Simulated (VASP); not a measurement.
# Na (Fd-3m) in VASP: single point with revPBE

Aim: the single point of Na with revPBE.

All numbers are computed with VASP 6.6.1; they aren't measurements. Logs are shortened: lines on timing, memory, paths and dates and some standing lists are left out, and cuts for length are marked.

## 1. The cell of the first run

It takes space group Fd-3m (No. 227, cubic). Conventional cell: a = 7.481 Å, b = 7.481 Å, c = 7.481 Å, α = 90.00°, β = 90.00°, γ = 90.00°. Na (site symmetry -43m) has 4 Na at 3.24 Å within 4.3 Å.

This isn't the form of Na at room conditions, which is bcc.

## 2. Single point, revPBE

File INCAR:

```
PREC     = Accurate       # precision mode
ENCUT    = 500            # plane-wave cutoff, eV
EDIFF    = 1E-6           # SCF threshold, eV
ISMEAR   = 1              # smearing method
SIGMA    = 0.001          # smearing width, eV
LREAL    = F              # projectors in reciprocal space
LASPH    = T              # aspherical terms in the spheres
NELM     = 120            # most SCF steps
ALGO     = Normal         # electronic algorithm
ISIF     = 2              # what is computed and relaxed
LWAVE    = F              # write WAVECAR
LCHARG   = T              # write CHGCAR
GGA      = RE             # functional
LELF     = T              # ELF
LVHAR    = T            
NBANDS   = 14             # bands
GGA_COMPAT= F
```

File KPOINTS:

```
Automatic mesh
0
Gamma
  9 9 9
```

File POSCAR:

```
Na
1.0
    0.0000000000      3.7405938466      3.7405938466
    3.7405938466      0.0000000000      3.7405938466
    3.7405938466      3.7405938466      0.0000000000
Na
2
Direct
   -0.1250000000     -0.1250000000     -0.1250000000
    0.1250000000      0.1250000000      0.1250000000
```

Potentials or basis: VASP PAW PBE potentials, release 64 (Na_pv).

On the command line:

```
cat potpaw_PBE.64/Na_pv/POTCAR > POTCAR
mpirun -np 1 vasp_std > vasp.out
```

OUTCAR:

```text
PREC = Accurate
   ENCUT = 500
   EDIFF = 1E-6
   ISMEAR = 1
   LREAL = F
   LASPH = T
   NELM = 120
   ISIF = 2
   GGA = RE

 ion  position               nearest neighbor table
   1  0.875  0.875  0.875-
   2  0.125  0.125  0.125-

  LATTYP: Found a face centered cubic cell.
 ALAT       =     7.4811876932

  Lattice vectors:

 A1 = (   0.0000000000,   3.7405938466,   3.7405938466)
 A2 = (   3.7405938466,   0.0000000000,   3.7405938466)
 A3 = (   3.7405938466,   3.7405938466,   0.0000000000)

Analysis of symmetry for initial positions (statically):
=====================================================================
 Subroutine PRICEL returns:
 Original cell was already a primitive cell.

 Routine SETGRP: Setting up the symmetry group for a
 face centered cubic supercell.

 Subroutine GETGRP returns: Found 48 space group operations
 (whereof 12 operations were pure point group operations)
 out of a pool of 48 trial point group operations.

The static configuration has the point symmetry D_3d.
 The point group associated with its full space group is O_h .

Analysis of symmetry for dynamics (positions and initial velocities):
=====================================================================
 Subroutine PRICEL returns:
 Original cell was already a primitive cell.

 Routine SETGRP: Setting up the symmetry group for a
 face centered cubic supercell.

 Subroutine GETGRP returns: Found 48 space group operations
 (whereof 12 operations were pure point group operations)
 out of a pool of 48 trial point group operations.

The dynamic configuration has the point symmetry D_3d.
 The point group associated with its full space group is O_h .

 Subroutine INISYM returns: Found 48 space group operations
 (whereof 12 operations are pure point group operations),
 and found     1 'primitive' translations

----------------------------------------------------------------------------------------

                                     Primitive cell

  volume of cell :     104.6771

  direct lattice vectors                    reciprocal lattice vectors
     0.000000000  3.740593847  3.740593847    -0.133668615  0.133668615  0.133668615
     3.740593847  0.000000000  3.740593847     0.133668615 -0.133668615  0.133668615
     3.740593847  3.740593847  0.000000000     0.133668615  0.133668615 -0.133668615

  length of vectors
     5.289998549  5.289998549  5.289998549     0.231520833  0.231520833  0.231520833

  position of ions in fractional coordinates (direct lattice)
     0.875000000  0.875000000  0.875000000
     0.125000000  0.125000000  0.125000000

  ion indices of the primitive-cell ions
   primitive index   ion index
                 1           1
                 2           2

----------------------------------------------------------------------------------------

 KPOINTS: Automatic mesh

Automatic generation of k-mesh.
 Grid dimensions read from file:
 generate k-points for:    9    9    9

 Generating k-lattice:

  Cartesian coordinates                     Fractional coordinates (reciprocal lattice)
    -0.014852068  0.014852068  0.014852068     0.111111111  0.000000000  0.000000000
     0.014852068 -0.014852068  0.014852068     0.000000000  0.111111111  0.000000000
     0.014852068  0.014852068 -0.014852068     0.000000000  0.000000000  0.111111111

  Length of vectors
     0.025724537  0.025724537  0.025724537

  Shift w.r.t. Gamma in fractional coordinates (k-lattice)
     0.000000000  0.000000000  0.000000000

 Subroutine IBZKPT returns following result:
 ===========================================

 Found     35 irreducible k-points:

 Following reciprocal coordinates:
            Coordinates               Weight
  0.000000  0.000000  0.000000      1.000000
  0.111111  0.000000  0.000000      8.000000
  0.222222  0.000000  0.000000      8.000000
  0.333333  0.000000  0.000000      8.000000
  0.444444  0.000000  0.000000      8.000000
  0.111111  0.111111  0.000000      6.000000
[... 16 lines left out ...]
 -0.333333  0.333333  0.000000     12.000000
  0.444444  0.444444  0.000000      6.000000
 [... further k-points ...]
   k-points           NKPTS =     35   k-points in BZ     NKDIM =     35   number of bands    NBANDS=     14
   number of dos      NEDOS =    301   number of ions     NIONS =      2
   total plane-waves  NPLWV =  64000
   dimension x,y,z NGX =    40 NGY =   40 NGZ =   40
   dimension x,y,z NGXF=    80 NGYF=   80 NGZF=   80
   ions per type =               2
   NGX,Y,Z   is equivalent  to a cutoff of  12.57, 12.57, 12.57 a.u.
   NGXF,Y,Z  is equivalent  to a cutoff of  25.14, 25.14, 25.14 a.u.
 SYSTEM =  unknown system
   PREC   = accura    normal or accurate (medium, high low for compatibility)
   ISTART =      0    job   : 0-new  1-cont  2-samecut
   ICHARG =      2    charge: 1-file 2-atom 10-const
   ISPIN  =      1    spin polarized calculation?
   LNONCOLLINEAR =      F non collinear calculations
   LSORBIT =      F    spin-orbit coupling
   LASPH  =      T    aspherical Exc in radial PAW
   ENCUT  =  500.0 eV  36.75 Ry    6.06 a.u.   9.64  9.64  9.64*2*pi/ulx,y,z
   NELM   =    120;   NELMIN=  2; NELMDL= -5     # of ELM steps
   EDIFF  = 0.1E-05   stopping-criterion for ELM
   LREAL  =      F    real-space projection
   EDIFFG = 0.1E-04   stopping-criterion for IOM
   NSW    =      0    number of steps for IOM
   IBRION =     -1    ionic relax: 0-MD 1-quasi-New 2-CG
   NFREE  =      0    steps in history (QN), initial steepest desc. (CG)
   ISIF   =      2    stress and relaxation
   ISYM   =      2    0-nonsym 1-usesym 2-fastsym
   POTIM  = 0.5000    time-step for ionic-motion
   TEBEG  =    0.0;   TEEND  =   0.0 temperature during run
   PSTRESS=    0.0 pullay stress
   NELECT =      14.0000    total number of electrons
   NUPDOWN=      -1.0000    fix difference up-down
   EMIN   =  10.00;   EMAX   =-10.00  energy-range for DOS
   EFERMI =   0.00;   METHOD = LEGACY
   ISMEAR =     1;   SIGMA  =   0.00  broadening in eV -4-tet -1-fermi 0-gaus
   EFERMI_NEDOS =   21; number of points for ismear=-14 and -15
   IALGO  =     38    algorithm
   IMIX   =      4    mixing-type and parameters
     AMIX     =   0.40;   BMIX     =  1.00
     AMIX_MAG =   1.60;   BMIX_MAG =  1.00
  volume/ion in A,a.u.               =      52.34       353.20
  Fermi-wavevector in a.u.,A,eV,Ry     =   0.837208  1.582095  9.536569  0.700918
  Thomas-Fermi vector in A             =   1.951060
   LORBIT       =      0    0 simple, 1 ext, 2 COOP (PROOUT), +10 PAW based schemes
   GGA     = RE    functional components
   LHFCALC =     F    Hartree Fock is set to
   AEXX    =    0.0000 exact exchange contribution
   IVDW    =     0    specifies the selected vdW correction
   LEPSILON=     F    determine dielectric tensor
   LRPA    =     F    only Hartree local field effects (RPA)
 non-spin polarized calculation
 Methfessel and Paxton  Order N= 1 SIGMA  =   0.00
  energy-cutoff  :      500.00
  volume of cell :      104.68
 maximum number of plane-waves:      2697
   NGX = 19   NGY = 19   NGZ = 19

 number of electron      14.0000008 magnetization

 Free energy of the ion-electron system (eV)
  ---------------------------------------------------
  ext. energy  EPLUGINS =         0.00000000
  ---------------------------------------------------
  free energy    TOTEN  =        -1.73107137 eV

  energy without entropy =       -1.73106662  energy(sigma->0) =       -1.73106978

 E-fermi :  -0.4023     XC(G=0):  -5.4980

 val. band max:       -0.4398088871   @ k =  -0.3333   0.4444   0.2222
 cond. band min:      -0.4018209236   @ k =  -0.4444   0.2222   0.0000
 fundamental gap:      0.0379879635
 Fermi energy:        -0.4022575505

 k-point     1 :       0.0000    0.0000    0.0000
  band No.  band energies     occupation
      1     -25.8822      2.00000
      2     -25.8822      2.00000
      3     -25.8822      2.00000
      4     -25.8449      2.00000
      5     -25.8449      2.00000
      6     -25.8448      2.00000
      7      -3.0394      2.00000
      8       4.2930      0.00000
      9       4.2930      0.00000
     10       4.2930      0.00000
     11       4.5818      0.00000
     12       4.5818      0.00000
     13       4.5818      0.00000
     14       6.3689      0.00000

 k-point     2 :       0.1111    0.0000    0.0000
  band No.  band energies     occupation
      1     -25.8827      2.00000
      2     -25.8827      2.00000
      3     -25.8821      2.00000
      4     -25.8451      2.00000
      5     -25.8444      2.00000
      6     -25.8444      2.00000
      7      -2.9384      2.00000
      8       3.1327      0.00000
      9       3.9646      0.00000
     10       3.9646      0.00000
     11       4.9268      0.00000
     12       5.0383      0.00000
     13       5.0383      0.00000
     14       6.1542      0.00000

 k-point     3 :       0.2222    0.0000    0.0000
  band No.  band energies     occupation
      1     -25.8839      2.00000
      2     -25.8839      2.00000
      3     -25.8817      2.00000
      4     -25.8457      2.00000
      5     -25.8432      2.00000
      6     -25.8432      2.00000
      7      -2.6368      2.00000
      8       1.7788      0.00000
      9       3.6867      0.00000
     10       3.6867      0.00000
     11       4.8207      0.00000
     12       5.1245      0.00000
     13       5.1245      0.00000
     14       6.1210      0.00000

 k-point     4 :       0.3333    0.0000    0.0000
  band No.  band energies     occupation
      1     -25.8852      2.00000
      2     -25.8852      2.00000
      3     -25.8814      2.00000
      4     -25.8464      2.00000
      5     -25.8419      2.00000
      6     -25.8419      2.00000
      7      -2.1398      2.00000
      8       0.5521      0.00000
      9       3.5619      0.00000
     10       3.5619      0.00000
     11       4.6137      0.00000
     12       4.6137      0.00000
     13       4.7547      0.00000
     14       5.7619      0.00000

 k-point     5 :       0.4444    0.0000    0.0000
  band No.  band energies     occupation
      1     -25.8860      2.00000
      2     -25.8860      2.00000
      3     -25.8811      2.00000
      4     -25.8469      2.00000
      5     -25.8411      2.00000
      6     -25.8411      2.00000
      7      -1.4737      2.00000
      8      -0.4835      2.00000
      9       3.5524      0.00000
     10       3.5524      0.00000
     11       4.2747      0.00000
[... 276 lines left out ...]
 k-point    22 :      -0.4444    0.3333    0.0000
  band No.  band energies     occupation
      1     -25.8905      2.00000
      2     -25.8890      2.00000
      3     -25.8689      2.00000
      4     -25.8589      2.00000
      5     -25.8383      2.00000
      6     -25.8370      2.00000
      7      -0.6810      2.00000
      8       0.1941      0.00000
      9       0.6243      0.00000
     10       2.2847      0.00000
     11       2.9405      0.00000
     12       4.8679      0.00000
     13       7.0210      0.00000
     14       7.8358      0.00000

 k-point    23 :      -0.3333    0.3333    0.0000
  band No.  band energies     occupation
      1     -25.8908      2.00000
      2     -25.8881      2.00000
      3     -25.8710      2.00000
      4     -25.8568      2.00000
      5     -25.8392      2.00000
      6     -25.8369      2.00000
      7      -0.7045      2.00000
      8       0.2207      0.00000
      9       0.3370      0.00000
     10       2.5511      0.00000
     11       3.2307      0.00000
     12       6.1392      0.00000
     13       6.7146      0.00000
     14       6.8062      0.00000

 k-point    24 :       0.4444    0.4444    0.0000
  band No.  band energies     occupation
      1     -25.8899      2.00000
      2     -25.8899      2.00000
      3     -25.8672      2.00000
      4     -25.8608      2.00000
      5     -25.8375      2.00000
      6     -25.8375      2.00000
      7      -0.9174      2.00000
      8       0.2417      0.00000
      9       2.0465      0.00000
     10       2.0465      0.00000
     11       2.6731      0.00000
     12       2.6853      0.00000
     13       8.8065      0.00000
     14       8.9941      0.00000

 [... further k-points ...]

------------------------ aborting loop because EDIFF is reached ----------------------------------------

  FORCE on cell =-STRESS in cart. coord.  units (eV):
  Direction    XX          YY          ZZ          XY          YZ          ZX
  --------------------------------------------------------------------------------------
  -------------------------------------------------------------------------------------
  Total        0.2266136      0.2266136      0.2266136     -0.0000000     -0.0000000      0.0000000
  in kB        3.4685248      3.4685248      3.4685248     -0.0000000     -0.0000000      0.0000000
  external PRESSURE =       3.4685248 kB  Pullay stress =       0.0000000 kB

 VOLUME and BASIS-vectors are now :
 -----------------------------------------------------------------------------
  energy-cutoff  :      500.00
  volume of cell :      104.68
      direct lattice vectors                 reciprocal lattice vectors
     0.000000000  3.740593847  3.740593847    -0.133668615  0.133668615  0.133668615
     3.740593847  0.000000000  3.740593847     0.133668615 -0.133668615  0.133668615
     3.740593847  3.740593847  0.000000000     0.133668615  0.133668615 -0.133668615

 POSITION                                       TOTAL-FORCE (eV/Angst)
 -----------------------------------------------------------------------------------
      6.54604      6.54604      6.54604         0.000000      0.000000      0.000000
      0.93515      0.93515      0.93515        -0.000000     -0.000000     -0.000000
 -----------------------------------------------------------------------------------
    total drift:                                0.000000      0.000000     -0.000000

  FREE ENERGIE OF THE ION-ELECTRON SYSTEM (eV)
  ---------------------------------------------------
  free  energy   TOTEN  =        -1.7310713677 eV

  energy  without entropy=       -1.7310666190  energy(sigma->0) =       -1.73106978
```

It took 30 s on 1 thread of Intel Xeon (Emerald Rapids), shared host; peak memory 0.23 GiB.

What came out:

```yaml
Free_energy: -1.7311 eV
Pressure: 0.3 GPa
Band_gap_on_the_k_mesh: zero (bands 7 and 8 overlap by 0.49 eV)
```

Levels at points of the mesh, in eV from the Fermi level:
| k point | band 3 | band 4 | band 5 | band 6 | band 7 | band 8 | band 9 | band 10 | band 11 | band 12 |
| --- | --- | --- | --- | --- | --- | --- | --- | --- | --- | --- |
| (0.00, 0.00, 0.00) | -25.48 | -25.44 | -25.44 | -25.44 | -2.64 | 4.70 | 4.70 | 4.70 | 4.98 | 4.98 |

Caveat: the PAW data sets were made with another functional, which shifts forces and pressure a little.

The gap in the log of VASP goes by the Fermi energy; the results here count the filled bands.